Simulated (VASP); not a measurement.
A run of VASP 6.6.1 is set up as follows.

The input INCAR:

```
SYSTEM = EuGe2
ALGO = Normal
EDIFF = 1E-6
ENCUT = 520
GGA = PS
ISIF = 2
ISMEAR = 1
ISPIN = 2
LASPH = .TRUE.
LCHARG = .TRUE.
LELF = .TRUE.
LMAXMIX = 6
LORBIT = 11
LREAL = .FALSE.
LVHAR = .TRUE.
LWAVE = .FALSE.
MAGMOM = 7 0 0
NBANDS = 34
NELM = 150
PREC = Accurate
SIGMA = 0.5
```

The input KPOINTS:

```
k-points
0
G
  5 5 4
  0 0 0
```

File POSCAR:

```
EuGe2
1.0
    4.3582520000      0.0000000000      0.0000000000
   -2.1791260000      3.7743569481      0.0000000000
    0.0000000000      0.0000000000      4.2906270000
Eu Ge
1 2
Direct
    0.0000000000      0.0000000000      0.0000000000
    0.6666666667      0.3333333333      0.5157300000
    0.3333333333      0.6666666667      0.4842700000
```

Potentials or basis: VASP PAW PBE potentials, release 64 (Eu, Ge_d).

Command:

```sh
$ cat potpaw_PBE.64/Eu/POTCAR potpaw_PBE.64/Ge_d/POTCAR > POTCAR
$ mpirun -np 1 vasp_std > vasp.out
```

(1) Predict the pressure.

(2) What does it give for the site moments?

## Answers

(1) -2.6 GPa.

(2) Eu +6.51; Ge -0.02 μB.

Caveat: the k points lie up to 0.37 Å⁻¹ apart; the PAW data sets were made with another functional, which shifts forces and pressure a little.

Run time: the PBEsol single point behind this (3 atoms in its input) took 49 s (wall time) on one MPI rank of Intel Xeon Platinum 8488C (Sapphire Rapids). The host was shared with other jobs, which can slow a run.
